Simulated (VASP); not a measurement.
# MnS (Fm-3m) in VASP: single point with PBE+U

Aim: the single point of MnS with PBE+U.

Everything below comes from runs of VASP 6.6.1. Logs are shortened: lines on timing, memory, paths and dates and some standing lists are left out, and cuts for length are marked.

**1. The cell of the first run**

Symmetry: Fm-3m, No. 225, cubic system. Conventional cell: a = 5.224 Å, b = 5.224 Å, c = 5.224 Å, α = 90.00°, β = 90.00°, γ = 90.00°. Mn (site symmetry m-3m) has 6 S at 2.61 Å within 3.4 Å. Within 3.4 Å of S (site symmetry m-3m) lie 6 Mn at 2.61 Å.

**2. Single point, PBE+U**

File INCAR:

```
SYSTEM = MnS
ALGO = Normal
EDIFF = 1E-7
ENCUT = 520
GGA = PE
ISIF = 2
ISMEAR = -1
ISYM = 0
LASPH = .TRUE.
LCHARG = .FALSE.
LDAU = .TRUE.
LDAUJ = 0 0
LDAUL = 2 -1
LDAUPRINT = 1
LDAUTYPE = 2
LDAUU = 3.9 0
LMAXMIX = 4
LREAL = .FALSE.
LWAVE = .FALSE.
NBANDS = 27
NELM = 150
PREC = Accurate
SIGMA = 0.03
```

File KPOINTS:

```
k-points
0
G
  7 4 6
  0 0 0
```

File POSCAR:

```
MnS
1.0
    0.0000000000     -2.6122500000     -2.6122500000
   -5.2245000000     -2.6122500000     -2.6122500000
    0.0000000000      2.6122500000     -2.6122500000
Mn S
2 2
Direct
    0.0000000000      0.0000000000      0.0000000000
    0.0000000000      0.5000000000      0.5000000000
    0.5000000000      0.0000000000      0.5000000000
    0.5000000000      0.5000000000      0.0000000000
```

Potentials or basis: VASP PAW PBE potentials, release 64 (Mn_pv, S).

Started as:

```bash
$ cat potpaw_PBE.64/Mn_pv/POTCAR potpaw_PBE.64/S/POTCAR > POTCAR
$ mpirun -np 1 vasp_std > vasp.out
```

OUTCAR:

```text
SYSTEM = MnS
   EDIFF = 1E-7
   ENCUT = 520
   GGA = PE
   ISIF = 2
   ISMEAR = -1
   ISYM = 0
   LASPH = .TRUE.
   LREAL = .FALSE.
   NELM = 150
   PREC = Accurate

 ion  position               nearest neighbor table
   1  0.000  0.000  0.000-   3 2.61   3 2.61   4 2.61   3 2.61   4 2.61   3 2.61
   2  0.000  0.500  0.500-   4 2.61   4 2.61   3 2.61   3 2.61   4 2.61   4 2.61
   3  0.500  0.000  0.500-   1 2.61   1 2.61   2 2.61   1 2.61   2 2.61   1 2.61
   4  0.500  0.500  0.000-   2 2.61   2 2.61   1 2.61   1 2.61   2 2.61   2 2.61

IMPORTANT INFORMATION: All symmetrisations will be switched off!
NOSYMM: (Re-)initialisation of all symmetry stuff for point group C_1.

----------------------------------------------------------------------------------------

                                     Primitive cell

  volume of cell :      71.3024

  direct lattice vectors                    reciprocal lattice vectors
     0.000000000 -2.612250000 -2.612250000     0.191405876 -0.191405876 -0.191405876
    -5.224500000 -2.612250000 -2.612250000    -0.191405876  0.000000000  0.000000000
     0.000000000  2.612250000 -2.612250000     0.000000000  0.191405876 -0.191405876

  length of vectors
     3.694279378  6.398679581  3.694279378     0.331524702  0.191405876  0.270688786

  position of ions in fractional coordinates (direct lattice)
     0.000000000  0.000000000  0.000000000
     0.000000000  0.500000000  0.500000000
     0.500000000  0.000000000  0.500000000
     0.500000000  0.500000000  0.000000000

  ion indices of the primitive-cell ions
   primitive index   ion index
                 1           1
                 2           2
                 3           3
                 4           4

----------------------------------------------------------------------------------------

 KPOINTS: k-points

Automatic generation of k-mesh.
 Grid dimensions read from file:
 generate k-points for:    7    4    6

 Generating k-lattice:

  Cartesian coordinates                     Fractional coordinates (reciprocal lattice)
     0.027343697 -0.027343697 -0.027343697     0.142857143  0.000000000  0.000000000
    -0.047851469  0.000000000  0.000000000     0.000000000  0.250000000  0.000000000
     0.000000000  0.031900979 -0.031900979     0.000000000  0.000000000  0.166666667

  Length of vectors
     0.047360672  0.047851469  0.045114798

  Shift w.r.t. Gamma in fractional coordinates (k-lattice)
     0.000000000  0.000000000  0.000000000

 -----------------------------------------------------------------------------
|                                                                             |
|           W    W    AA    RRRRR   N    N  II  N    N   GGGG   !!!           |
|           W    W   A  A   R    R  NN   N  II  NN   N  G    G  !!!           |
|           W    W  A    A  R    R  N N  N  II  N N  N  G       !!!           |
|           W WW W  AAAAAA  RRRRR   N  N N  II  N  N N  G  GGG   !            |
|           WW  WW  A    A  R   R   N   NN  II  N   NN  G    G                |
|           W    W  A    A  R    R  N    N  II  N    N   GGGG   !!!           |
|                                                                             |
|     Your reciprocal lattice and k-lattice belong to different lattice       |
|     classes:                                                                |
|                                                                             |
|        The reciprocal lattice is simple tetragonal,                         |
|        whereas your k-lattice is simple monoclinic.                         |
|                                                                             |
|     Results are often still useful ...                                      |
|                                                                             |
 -----------------------------------------------------------------------------

 WARNING: IBZKPT: internal override: KBLOWUP is changed to .FALSE.
      ... skipping the blow-up phase ...

 Subroutine IBZKPT returns following result:
 ===========================================

 Found     86 irreducible k-points:

 Following reciprocal coordinates:
            Coordinates               Weight
  0.000000  0.000000  0.000000      1.000000
  0.142857  0.000000  0.000000      2.000000
  0.285714  0.000000  0.000000      2.000000
  0.428571  0.000000  0.000000      2.000000
  0.000000  0.250000  0.000000      2.000000
  0.142857  0.250000  0.000000      2.000000
[... 16 lines left out ...]
  0.000000  0.250000  0.166667      2.000000
  0.142857  0.250000  0.166667      2.000000
 [... further k-points ...]
   k-points           NKPTS =     86   k-points in BZ     NKDIM =     86   number of bands    NBANDS=     27
[... 32 lines left out ...]
   ISMEAR =    -1;   SIGMA  =   0.03  broadening in eV -4-tet -1-fermi 0-gaus
   EFERMI_NEDOS =   21; number of points for ismear=-14 and -15
   IALGO  =     38    algorithm
   IMIX   =      4    mixing-type and parameters
     AMIX     =   0.40;   BMIX     =  1.00
     AMIX_MAG =   1.60;   BMIX_MAG =  1.00
  volume/ion in A,a.u.               =      17.83       120.29
  Fermi-wavevector in a.u.,A,eV,Ry     =   1.327297  2.508227 23.969603  1.761716
  Thomas-Fermi vector in A             =   2.456619
   LORBIT       =      0    0 simple, 1 ext, 2 COOP (PROOUT), +10 PAW based schemes
 LDA+U is selected, type is set to LDAUTYPE =  2
   angular momentum for each species LDAUL =     2   -1
   U (eV)           for each species LDAUU =   3.9  0.0
   J (eV)           for each species LDAUJ =   0.0  0.0
   GGA     = PE    functional components
   LHFCALC =     F    Hartree Fock is set to
   AEXX    =    0.0000 exact exchange contribution
   IVDW    =     0    specifies the selected vdW correction
   LEPSILON=     F    determine dielectric tensor
   LRPA    =     F    only Hartree local field effects (RPA)
 non-spin polarized calculation
  energy-cutoff  :      520.00
  volume of cell :       71.30
 maximum number of plane-waves:      1964
   NGX = 13   NGY = 23   NGZ = 13

atom =   1  type =  1  l = 2

 onsite density matrix

spin component  1

  0.7711  0.0004  0.0000  0.0001  0.0058
  0.0004  0.7717 -0.0003  0.0004  0.0005
  0.0000 -0.0003  0.1148 -0.0051  0.0000
  0.0001  0.0004 -0.0051  0.7711  0.0029
  0.0058  0.0005  0.0000  0.0029  0.1148

spin component  2

  0.7711  0.0004  0.0000  0.0001  0.0058
  0.0004  0.7717 -0.0003  0.0004  0.0005
  0.0000 -0.0003  0.1148 -0.0051  0.0000
  0.0001  0.0004 -0.0051  0.7711  0.0029
  0.0058  0.0005  0.0000  0.0029  0.1148

 occupancies and eigenvectors

  o =  0.1147  v =  0.0075  0.0008  0.5314  0.0078 -0.8471  0.0000  0.0000  0.0000  0.0000  0.0000      0.0000  0.0000  0.0000  0.0000  0.0000  0.0000  0.0000  0.0000  0.0000  0.0000
  o =  0.1147  v =  0.0000  0.0000  0.0000  0.0000  0.0000  0.0075  0.0008  0.5314  0.0078 -0.8471      0.0000  0.0000  0.0000  0.0000  0.0000  0.0000  0.0000  0.0000  0.0000  0.0000
  o =  0.1148  v =  0.0000  0.0000  0.0000  0.0000  0.0000 -0.0048 -0.0000  0.8471  0.0042  0.5314      0.0000  0.0000  0.0000  0.0000  0.0000  0.0000  0.0000  0.0000  0.0000  0.0000
  o =  0.1148  v = -0.0048 -0.0000  0.8471  0.0042  0.5314  0.0000  0.0000  0.0000  0.0000  0.0000      0.0000  0.0000  0.0000  0.0000  0.0000  0.0000  0.0000  0.0000  0.0000  0.0000
  o =  0.7709  v =  0.7480 -0.5285 -0.0028  0.4013  0.0080  0.0000  0.0000  0.0000  0.0000  0.0000      0.0000  0.0000  0.0000  0.0000  0.0000  0.0000  0.0000  0.0000  0.0000  0.0000
  o =  0.7709  v =  0.0000  0.0000  0.0000  0.0000  0.0000  0.7480 -0.5285 -0.0028  0.4013  0.0080      0.0000  0.0000  0.0000  0.0000  0.0000  0.0000  0.0000  0.0000  0.0000  0.0000
  o =  0.7710  v = -0.5424 -0.1386 -0.0064  0.8286 -0.0013  0.0000  0.0000  0.0000  0.0000  0.0000      0.0000  0.0000  0.0000  0.0000  0.0000  0.0000  0.0000  0.0000  0.0000  0.0000
  o =  0.7710  v =  0.0000  0.0000  0.0000  0.0000  0.0000 -0.5424 -0.1386 -0.0064  0.8286 -0.0013      0.0000  0.0000  0.0000  0.0000  0.0000  0.0000  0.0000  0.0000  0.0000  0.0000
  o =  0.7721  v =  0.3823  0.8375 -0.0033  0.3903  0.0057  0.0000  0.0000  0.0000  0.0000  0.0000      0.0000  0.0000  0.0000  0.0000  0.0000  0.0000  0.0000  0.0000  0.0000  0.0000
  o =  0.7721  v =  0.0000  0.0000  0.0000  0.0000  0.0000  0.3823  0.8375 -0.0033  0.3903  0.0057      0.0000  0.0000  0.0000  0.0000  0.0000  0.0000  0.0000  0.0000  0.0000  0.0000

atom =   2  type =  1  l = 2

 onsite density matrix

spin component  1

  0.7710  0.0004  0.0000  0.0001  0.0058
  0.0004  0.7718 -0.0003  0.0004  0.0005
  0.0000 -0.0003  0.1148 -0.0051  0.0000
  0.0001  0.0004 -0.0051  0.7711  0.0029
  0.0058  0.0005  0.0000  0.0029  0.1148

spin component  2

  0.7710  0.0004  0.0000  0.0001  0.0058
  0.0004  0.7718 -0.0003  0.0004  0.0005
  0.0000 -0.0003  0.1148 -0.0051  0.0000
  0.0001  0.0004 -0.0051  0.7711  0.0029
  0.0058  0.0005  0.0000  0.0029  0.1148

 occupancies and eigenvectors

  o =  0.1147  v =  0.0074  0.0008  0.5360  0.0078 -0.8441  0.0000  0.0000  0.0000  0.0000  0.0000      0.0000  0.0000  0.0000  0.0000  0.0000  0.0000  0.0000  0.0000  0.0000  0.0000
  o =  0.1147  v =  0.0000  0.0000  0.0000  0.0000  0.0000  0.0074  0.0008  0.5360  0.0078 -0.8441      0.0000  0.0000  0.0000  0.0000  0.0000  0.0000  0.0000  0.0000  0.0000  0.0000
  o =  0.1148  v =  0.0000  0.0000  0.0000  0.0000  0.0000 -0.0048 -0.0000  0.8442  0.0042  0.5360      0.0000  0.0000  0.0000  0.0000  0.0000  0.0000  0.0000  0.0000  0.0000  0.0000
  o =  0.1148  v = -0.0048 -0.0000  0.8442  0.0042  0.5360  0.0000  0.0000  0.0000  0.0000  0.0000      0.0000  0.0000  0.0000  0.0000  0.0000  0.0000  0.0000  0.0000  0.0000  0.0000
  o =  0.7709  v =  0.7826 -0.5011 -0.0026  0.3693  0.0082  0.0000  0.0000  0.0000  0.0000  0.0000      0.0000  0.0000  0.0000  0.0000  0.0000  0.0000  0.0000  0.0000  0.0000  0.0000
  o =  0.7709  v =  0.0000  0.0000  0.0000  0.0000  0.0000  0.7826 -0.5011 -0.0026  0.3693  0.0082      0.0000  0.0000  0.0000  0.0000  0.0000  0.0000  0.0000  0.0000  0.0000  0.0000
  o =  0.7710  v = -0.5036 -0.1611 -0.0065  0.8487 -0.0009  0.0000  0.0000  0.0000  0.0000  0.0000      0.0000  0.0000  0.0000  0.0000  0.0000  0.0000  0.0000  0.0000  0.0000  0.0000
  o =  0.7710  v =  0.0000  0.0000  0.0000  0.0000  0.0000 -0.5036 -0.1611 -0.0065  0.8487 -0.0009      0.0000  0.0000  0.0000  0.0000  0.0000  0.0000  0.0000  0.0000  0.0000  0.0000
  o =  0.7721  v =  0.3658  0.8502 -0.0032  0.3785  0.0055  0.0000  0.0000  0.0000  0.0000  0.0000      0.0000  0.0000  0.0000  0.0000  0.0000  0.0000  0.0000  0.0000  0.0000  0.0000
  o =  0.7721  v =  0.0000  0.0000  0.0000  0.0000  0.0000  0.3658  0.8502 -0.0032  0.3785  0.0055      0.0000  0.0000  0.0000  0.0000  0.0000  0.0000  0.0000  0.0000  0.0000  0.0000

 number of electron      37.9999996 magnetization

 Free energy of the ion-electron system (eV)
  ---------------------------------------------------
  ext. energy  EPLUGINS =         0.00000000
  ---------------------------------------------------
  free energy    TOTEN  =       -16.76247173 eV

  energy without entropy =      -16.69827331  energy(sigma->0) =      -16.73037252

 E-fermi :   5.0831     XC(G=0): -10.6479

 val. band max:        5.0826048848   @ k =   0.4286   0.0000   0.3333
 cond. band min:       5.0834200226   @ k =   0.1429   0.5000   0.0000
 fundamental gap:      0.0008151378
 Fermi energy:         5.0830864840

 k-point     1 :       0.0000    0.0000    0.0000
  band No.  band energies     occupation
      1     -41.8401      2.00000
      2     -41.8338      2.00000
      3     -41.8325      2.00000
      4     -41.8314      2.00000
      5     -41.8297      2.00000
      6     -41.8279      2.00000
[... 709 lines left out ...]
     26      10.4924      0.00000
     27      12.8545      0.00000

 [... further k-points ...]

------------------------ aborting loop because EDIFF is reached ----------------------------------------

  FORCE on cell =-STRESS in cart. coord.  units (eV):
  Direction    XX          YY          ZZ          XY          YZ          ZX
  --------------------------------------------------------------------------------------
  -------------------------------------------------------------------------------------
  Total       -6.6556107     -6.7447094     -6.7443469     -0.0003792     -0.0090277     -0.0004283
  in kB     -149.5527098   -151.5547735   -151.5466277     -0.0085207     -0.2028546     -0.0096234
  external PRESSURE =    -150.8847037 kB  Pullay stress =       0.0000000 kB

 VOLUME and BASIS-vectors are now :
 -----------------------------------------------------------------------------
  energy-cutoff  :      520.00
  volume of cell :       71.30
      direct lattice vectors                 reciprocal lattice vectors
     0.000000000 -2.612250000 -2.612250000     0.191405876 -0.191405876 -0.191405876
    -5.224500000 -2.612250000 -2.612250000    -0.191405876  0.000000000  0.000000000
     0.000000000  2.612250000 -2.612250000     0.000000000  0.191405876 -0.191405876

 POSITION                                       TOTAL-FORCE (eV/Angst)
 -----------------------------------------------------------------------------------
      0.00000      0.00000      0.00000        -0.000000      0.000000     -0.000000
     -2.61225      0.00000     -2.61225         0.000000     -0.000000     -0.000000
      0.00000      0.00000     -2.61225         0.000000     -0.000000      0.000000
     -2.61225     -2.61225     -2.61225        -0.000000      0.000000      0.000000
 -----------------------------------------------------------------------------------
    total drift:                                0.000000      0.000000     -0.000001

  FREE ENERGIE OF THE ION-ELECTRON SYSTEM (eV)
  ---------------------------------------------------
  free  energy   TOTEN  =       -16.7624717279 eV

  energy  without entropy=      -16.6982733149  energy(sigma->0) =      -16.73037252
```

It took 14 min on 1 thread of Intel Xeon 8259CL, shared host; peak memory 0.28 GiB.

Results:

* Free energy: -16.7625 eV
* Pressure: -15.1 GPa
* Band gap on the k mesh: zero (bands 19 and 20 overlap by 0.30 eV)

Levels at points of the mesh, in eV from the Fermi level:
```
           k point  band 15  band 16  band 17  band 18  band 19  band 20  band 21  band 22  band 23  band 24
(0.00, 0.00, 0.00)    -0.90    -0.64    -0.64    -0.64    -0.14    -0.14     1.41     1.41     1.80     2.49
(0.00, 0.50, 0.00)    -1.22    -1.22     0.10     0.10     0.10     0.10     1.60     1.60     2.44     2.44
(0.00, 0.00, 0.50)    -0.47    -0.47    -0.11    -0.11     0.16     0.16     2.09     2.09     3.90     3.90
(0.00, 0.50, 0.50)    -0.12    -0.12    -0.11    -0.11     0.02     0.02     3.97     3.97     3.97     3.97
```

Eigenvalues of the final occupation matrices:
```
    site  spin  trace               eigenvalues
site 1 d     1   2.54  0.11 0.11 0.77 0.77 0.77
site 1 d     2   2.54  0.11 0.11 0.77 0.77 0.77
site 2 d     1   2.54  0.11 0.11 0.77 0.77 0.77
site 2 d     2   2.54  0.11 0.11 0.77 0.77 0.77
```

Caveat: the cell stands under tension; the run has no spin polarisation; U without spin polarisation on a metal has little footing. Spin polarisation is off, so any magnetic state and its effect on volume and gap are missing.
